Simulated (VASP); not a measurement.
# La2Co2Si (P1) in VASP: single point with r2SCAN

Aim: the single point of La2Co2Si with r2SCAN.

All numbers are computed with VASP 6.6.1; they aren't measurements. Logs are shortened: lines on timing, memory, paths and dates and some standing lists are left out, and cuts for length are marked.

### 1 The cell of the first run

The typed cell holds 5 atoms: a = 3.797 Å, b = 4.193 Å, c = 6.806 Å, α = 90.32°, β = 105.26°, γ = 90.13°.

### 2 Single point, r2SCAN, collinear spin, ferromagnetic start

The input, POSCAR:

```
La2Co2Si
1.0
    3.7968886111      0.0000000000      0.0000000000
   -0.0093145007      4.1926277729      0.0000000000
   -1.7907843603     -0.0418825684      6.5656096001
La Co Si
2 2 1
Direct
    0.8548510000      0.9957300000      0.7516900000
    0.1325340000      0.0009510000      0.2491560000
    0.7084230000      0.5050350000      0.4003730000
    0.2961330000      0.4918590000      0.5974790000
    0.5087970000      0.5148020000     -0.0004130000
```

The input, INCAR.step1:

```
ALGO     = Normal         # electronic algorithm
EDIFF    = 1E-4           # SCF threshold, eV
ENCUT    = 520            # plane-wave cutoff, eV
GGA      = PE             # functional
ISMEAR   = -1             # smearing method
ISPIN    = 2              # spin polarisation
LASPH    = T              # aspherical terms in the spheres
LCHARG   = F              # write CHGCAR
LMAXMIX  = 6              # l up to which the mixer works
LREAL    = F              # projectors in reciprocal space
LWAVE    = T              # write WAVECAR
MAGMOM   = 0 0 2 2 0      # initial moments
NBANDS   = 34             # bands
NELM     = 150            # most SCF steps
PREC     = Accurate       # precision mode
SIGMA    = 0.05           # smearing width, eV
```

The input, INCAR.step2:

```
ALGO     = Normal         # electronic algorithm
EDIFF    = 1E-6           # SCF threshold, eV
ENCUT    = 520            # plane-wave cutoff, eV
ISIF     = 2              # what is computed and relaxed
ISMEAR   = -1             # smearing method
ISPIN    = 2              # spin polarisation
ISTART   = 1            
LASPH    = T              # aspherical terms in the spheres
LCHARG   = F              # write CHGCAR
LMAXMIX  = 6              # l up to which the mixer works
LMIXTAU  = T            
LORBIT   = 11             # projections on sites
LREAL    = F              # projectors in reciprocal space
LWAVE    = F              # write WAVECAR
MAGMOM   = 0 0 2 2 0      # initial moments
METAGGA  = R2SCAN         # meta-GGA
NBANDS   = 34             # bands
NELM     = 150            # most SCF steps
PREC     = Accurate       # precision mode
SIGMA    = 0.05           # smearing width, eV
```

The input, KPOINTS:

```
k-points
0
Gamma
  5 5 3
```

Potentials or basis: VASP PAW PBE potentials, release 64 (La, Co, Si).

The run is started by

```sh
> cat potpaw_PBE.64/La/POTCAR potpaw_PBE.64/Co/POTCAR potpaw_PBE.64/Si/POTCAR > POTCAR
> cp INCAR.step1 INCAR
> mpirun -np 1 vasp_std > vasp.out
> cp INCAR.step2 INCAR
> mpirun -np 1 vasp_std > vasp.out
```

OUTCAR:

```text
EDIFF = 1E-6
   ENCUT = 520
   ISIF = 2
   ISMEAR = -1
   ISPIN = 2
   ISTART = 1
   LASPH = T
   LORBIT = 11
   LREAL = F
   METAGGA = R2SCAN
   NELM = 150
   PREC = Accurate

 ion  position               nearest neighbor table
   1  0.855  0.996  0.752-   4 2.97   4 2.97   4 3.03   4 3.05   3 3.08   5 3.14   3 3.15   5 3.23
                             2 3.27   5 3.31   5 3.39
   2  0.133  0.001  0.249-   3 2.98   3 3.00   3 3.00   3 3.01   4 3.07   4 3.14   5 3.21   5 3.24
                             1 3.27   5 3.30   5 3.33
   3  0.708  0.505  0.400-   4 2.28   4 2.31   5 2.63   2 2.98   2 3.00   2 3.00   2 3.01   1 3.08
                             1 3.15
   4  0.296  0.492  0.597-   3 2.28   3 2.31   5 2.64   1 2.97   1 2.97   1 3.03   1 3.05   2 3.07
                             2 3.14
   5  0.509  0.515  1.000-   3 2.63   4 2.64   1 3.14   2 3.21   1 3.23   2 3.24   2 3.30   1 3.31
                             2 3.33   1 3.39

  LATTYP: Found a triclinic cell.
 ALAT       =     6.8653796571
 B/A-ratio  =     0.5530486005
 C/A-ratio  =     0.6106928282
 COS(alpha) =     0.0022216324
 COS(beta)  =     0.0067497056
 COS(gamma) =     0.2922058722

  Lattice vectors:

 A1 = (  -2.0061042508,   0.0418825684,  -6.5656096001)
 A2 = (  -3.7968886111,   0.0000000000,   0.0000000000)
 A3 = (  -0.0093145007,   4.1926277729,   0.0000000000)

Analysis of symmetry for initial positions (statically):
=====================================================================
 Subroutine PRICEL returns:
 Original cell was already a primitive cell.

 Routine SETGRP: Setting up the symmetry group for a
 triclinic supercell.

 Subroutine GETGRP returns: Found  1 space group operations
 (whereof  1 operations were pure point group operations)
 out of a pool of  2 trial point group operations.

The static configuration has the point symmetry C_1 .

Analysis of symmetry for dynamics (positions and initial velocities):
=====================================================================
 Subroutine PRICEL returns:
 Original cell was already a primitive cell.

 Routine SETGRP: Setting up the symmetry group for a
 triclinic supercell.

 Subroutine GETGRP returns: Found  1 space group operations
 (whereof  1 operations were pure point group operations)
 out of a pool of  2 trial point group operations.

The dynamic configuration has the point symmetry C_1 .

Analysis of structural, dynamic, and magnetic symmetry:
=====================================================================
 Subroutine PRICEL returns:
 Original cell was already a primitive cell.

 Routine SETGRP: Setting up the symmetry group for a
 triclinic supercell.

 Subroutine GETGRP returns: Found  1 space group operations
 (whereof  1 operations were pure point group operations)
 out of a pool of  2 trial point group operations.

The overall configuration has the point symmetry C_1 .

 Subroutine INISYM returns: Found  1 space group operations
 (whereof  1 operations are pure point group operations),
 and found     1 'primitive' translations

----------------------------------------------------------------------------------------

                                     Primitive cell

  volume of cell :     104.5175

  direct lattice vectors                    reciprocal lattice vectors
     3.796888611  0.000000000  0.000000000     0.263373541  0.000585121  0.071839441
    -0.009314501  4.192627773  0.000000000     0.000000000  0.238513900  0.001521500
    -1.790784360 -0.041882568  6.565609600     0.000000000  0.000000000  0.152308782

  length of vectors
     3.796888611  4.192638120  6.805578021     0.272996099  0.238518753  0.152308782

  position of ions in fractional coordinates (direct lattice)
     0.854851000  0.995730000  0.751690000
     0.132534000  0.000951000  0.249156000
     0.708423000  0.505035000  0.400373000
     0.296133000  0.491859000  0.597479000
     0.508797000  0.514802000  0.999587000

  ion indices of the primitive-cell ions
   primitive index   ion index
                 1           1
                 2           2
                 3           3
                 4           4
                 5           5

----------------------------------------------------------------------------------------

 KPOINTS: k-points

Automatic generation of k-mesh.
 Grid dimensions read from file:
 generate k-points for:    5    5    3

 Generating k-lattice:

  Cartesian coordinates                     Fractional coordinates (reciprocal lattice)
     0.052674708  0.000117024  0.014367888     0.200000000  0.000000000  0.000000000
     0.000000000  0.047702780  0.000304300     0.000000000  0.200000000  0.000000000
     0.000000000  0.000000000  0.050769594     0.000000000  0.000000000  0.333333333

  Length of vectors
     0.054599220  0.047703751  0.050769594

  Shift w.r.t. Gamma in fractional coordinates (k-lattice)
     0.000000000  0.000000000  0.000000000

 Subroutine IBZKPT returns following result:
 ===========================================

 Found     38 irreducible k-points:

 Following reciprocal coordinates:
            Coordinates               Weight
  0.000000  0.000000  0.000000      1.000000
  0.200000 -0.000000  0.000000      2.000000
  0.400000 -0.000000  0.000000      2.000000
  0.000000  0.200000  0.000000      2.000000
  0.200000  0.200000 -0.000000      2.000000
  0.400000  0.200000 -0.000000      2.000000
[... 16 lines left out ...]
 -0.200000  0.200000  0.333333      2.000000
  0.000000  0.400000  0.333333      2.000000
 [... further k-points ...]
   k-points           NKPTS =     38   k-points in BZ     NKDIM =     38   number of bands    NBANDS=     34
   number of dos      NEDOS =    301   number of ions     NIONS =      5
   total plane-waves  NPLWV =  48384
   dimension x,y,z NGX =    28 NGY =   32 NGZ =   54
   dimension x,y,z NGXF=    56 NGYF=   64 NGZF=  108
   ions per type =               2   2   1
   NGX,Y,Z   is equivalent  to a cutoff of  12.26, 12.69, 13.19 a.u.
   NGXF,Y,Z  is equivalent  to a cutoff of  24.52, 25.38, 26.38 a.u.
 SYSTEM =  unknown system
   PREC   = accura    normal or accurate (medium, high low for compatibility)
   ISTART =      1    job   : 0-new  1-cont  2-samecut
   ICHARG =      0    charge: 1-file 2-atom 10-const
   ISPIN  =      2    spin polarized calculation?
   LNONCOLLINEAR =      F non collinear calculations
   LSORBIT =      F    spin-orbit coupling
   LASPH  =      T    aspherical Exc in radial PAW
   ENCUT  =  520.0 eV  38.22 Ry    6.18 a.u.   7.06  7.80 12.65*2*pi/ulx,y,z
   NELM   =    150;   NELMIN=  2; NELMDL=  0     # of ELM steps
   EDIFF  = 0.1E-05   stopping-criterion for ELM
   LREAL  =      F    real-space projection
   EDIFFG = 0.1E-04   stopping-criterion for IOM
   NSW    =      0    number of steps for IOM
   IBRION =     -1    ionic relax: 0-MD 1-quasi-New 2-CG
   NFREE  =      0    steps in history (QN), initial steepest desc. (CG)
   ISIF   =      2    stress and relaxation
   ISYM   =      2    0-nonsym 1-usesym 2-fastsym
   POTIM  = 0.5000    time-step for ionic-motion
   TEBEG  =    0.0;   TEEND  =   0.0 temperature during run
   PSTRESS=    0.0 pullay stress
   NELECT =      44.0000    total number of electrons
   NUPDOWN=      -1.0000    fix difference up-down
   EMIN   =  10.00;   EMAX   =-10.00  energy-range for DOS
   EFERMI =   0.00;   METHOD = LEGACY
   ISMEAR =    -1;   SIGMA  =   0.05  broadening in eV -4-tet -1-fermi 0-gaus
   EFERMI_NEDOS =   21; number of points for ismear=-14 and -15
   IALGO  =     38    algorithm
   IMIX   =      4    mixing-type and parameters
     AMIX     =   0.40;   BMIX     =  1.00
     AMIX_MAG =   1.60;   BMIX_MAG =  1.00
  volume/ion in A,a.u.               =      20.90       141.06
  Fermi-wavevector in a.u.,A,eV,Ry     =   1.226957  2.318612 20.482527  1.505423
  Thomas-Fermi vector in A             =   2.361938
   LORBIT       =     11    0 simple, 1 ext, 2 COOP (PROOUT), +10 PAW based schemes
   METAGGA = R2SCAN    functional components
   LHFCALC =     F    Hartree Fock is set to
   AEXX    =    0.0000 exact exchange contribution
   IVDW    =     0    specifies the selected vdW correction
   LEPSILON=     F    determine dielectric tensor
   LRPA    =     F    only Hartree local field effects (RPA)
 spin polarized calculation
  energy-cutoff  :      520.00
  volume of cell :      104.52
 maximum number of plane-waves:      2838
   NGX = 15   NGY = 15   NGZ = 25

 number of electron      44.0000002 magnetization       2.0424209

 Free energy of the ion-electron system (eV)
  ---------------------------------------------------
  ext. energy  EPLUGINS =         0.00000000
  ---------------------------------------------------
  free energy    TOTEN  =       -95.81084833 eV

  energy without entropy =      -95.78120705  energy(sigma->0) =      -95.79602769

 E-fermi :   9.0085     XC(G=0): -11.5465

 val. band max:        9.0034615957   @ k =   0.4000  -0.0000   0.3333
 cond. band min:       9.0155971362   @ k =   0.0000   0.4000   0.3333
 fundamental gap:      0.0121355405
 Fermi energy:         9.0084929630

 spin component 1

 k-point     1 :       0.0000    0.0000    0.0000
  band No.  band energies     occupation
      1     -24.5127      1.00000
      2     -24.2999      1.00000
      3      -8.7764      1.00000
      4      -7.6966      1.00000
      5      -7.4686      1.00000
      6      -7.4552      1.00000
[... 26 lines left out ...]
     33      11.8982      0.00000
     34      11.9290      0.00000
[... 820 lines left out ...]
      4      -8.0539      1.00000
      5      -7.8419      1.00000
      6      -7.5391      1.00000
[... 26 lines left out ...]
     33      11.9060      0.00000
     34      12.0441      0.00000

 [... further k-points ...]

 spin component 2

 k-point     1 :       0.0000    0.0000    0.0000
  band No.  band energies     occupation
      1     -24.6313      1.00000
      2     -24.4094      1.00000
      3      -8.9599      1.00000
      4      -7.8285      1.00000
      5      -7.5870      1.00000
      6      -7.5789      1.00000
[... 26 lines left out ...]
     33      11.8250      0.00000
     34      11.9317      0.00000
[... 820 lines left out ...]
      4      -8.2003      1.00000
      5      -7.9912      1.00000
      6      -7.6668      1.00000
[... 26 lines left out ...]
     33      11.8266      0.00000
     34      11.9671      0.00000

 [... further k-points ...]

------------------------ aborting loop because EDIFF is reached ----------------------------------------

  FORCE on cell =-STRESS in cart. coord.  units (eV):
  Direction    XX          YY          ZZ          XY          YZ          ZX
  --------------------------------------------------------------------------------------
  -------------------------------------------------------------------------------------
  Total        1.0021863      1.0992290      0.1644126      0.0593045      0.0298525     -0.1830320
  in kB       15.3627809     16.8503736      2.5203239      0.9090937      0.4576174     -2.8057460
  external PRESSURE =      11.5778261 kB  Pullay stress =       0.0000000 kB

 VOLUME and BASIS-vectors are now :
 -----------------------------------------------------------------------------
  energy-cutoff  :      520.00
  volume of cell :      104.52
      direct lattice vectors                 reciprocal lattice vectors
     3.796888611  0.000000000  0.000000000     0.263373541  0.000585121  0.071839441
    -0.009314501  4.192627773  0.000000000     0.000000000  0.238513900  0.001521500
    -1.790784360 -0.041882568  6.565609600     0.000000000  0.000000000  0.152308782

 POSITION                                       TOTAL-FORCE (eV/Angst)
 -----------------------------------------------------------------------------------
      1.89038      4.14324      4.93530         0.290090      0.123127      0.153274
      0.05702     -0.00645      1.63586         0.007143      0.086271     -0.220411
      1.96812      2.10066      2.62869        -0.220768     -0.035297      0.370146
      0.04985      2.03716      3.92281         0.109064      0.102941     -0.347300
      0.13701      2.11651      6.56290        -0.185530     -0.277042      0.044291
 -----------------------------------------------------------------------------------
    total drift:                                0.003303     -0.000113     -0.000794

  FREE ENERGIE OF THE ION-ELECTRON SYSTEM (eV)
  ---------------------------------------------------
  free  energy   TOTEN  =       -95.8108483283 eV

  energy  without entropy=      -95.7812070526  energy(sigma->0) =      -95.79602769

 total charge

# of ion       s       p       d       f       tot
--------------------------------------------------
    1        2.020   5.637   0.805   0.157   8.619
    2        2.021   5.637   0.804   0.158   8.619
    3        0.570   0.387   7.296   0.000   8.253
    4        0.570   0.386   7.294   0.000   8.250
    5        0.776   0.862   0.000   0.000   1.638
--------------------------------------------------
tot          5.957  12.909  16.199   0.315  35.379

 magnetization (x)

# of ion       s       p       d       f       tot
--------------------------------------------------
    1       -0.010  -0.013  -0.130  -0.026  -0.179
    2       -0.010  -0.013  -0.132  -0.027  -0.183
    3        0.015  -0.053   1.495   0.000   1.457
    4        0.015  -0.054   1.501   0.000   1.463
    5        0.004   0.002   0.000   0.000   0.006
--------------------------------------------------
tot          0.014  -0.131   2.734  -0.054   2.563
```

Wall time 88 min (1 thread of Intel Xeon 8259CL, shared host); peak memory 0.45 GiB.

Results:

| Quantity | Value |
| --- | --- |
| Free energy | -95.8108 eV |
| Pressure | 1.2 GPa |
| Largest force | 0.432 eV/Å |
| Net moment | 2.04 μB per cell |
| Site moments | La -0.18; Co +1.46; Si +0.01 μB |
| Valence electrons inside the program's atomic spheres | La 8.62; Co 8.25; Si 1.64 |

Forces in eV/Å, atoms in the order of the input:
```
La   0.290  0.123  0.153
La   0.007  0.086 -0.220
Co  -0.221 -0.035  0.370
Co   0.109  0.103 -0.347
Si  -0.186 -0.277  0.044
```

Caveat: the PAW data sets were made with another functional, which shifts forces and pressure a little; spin-orbit coupling is left out, which moves the levels of the heavy elements.
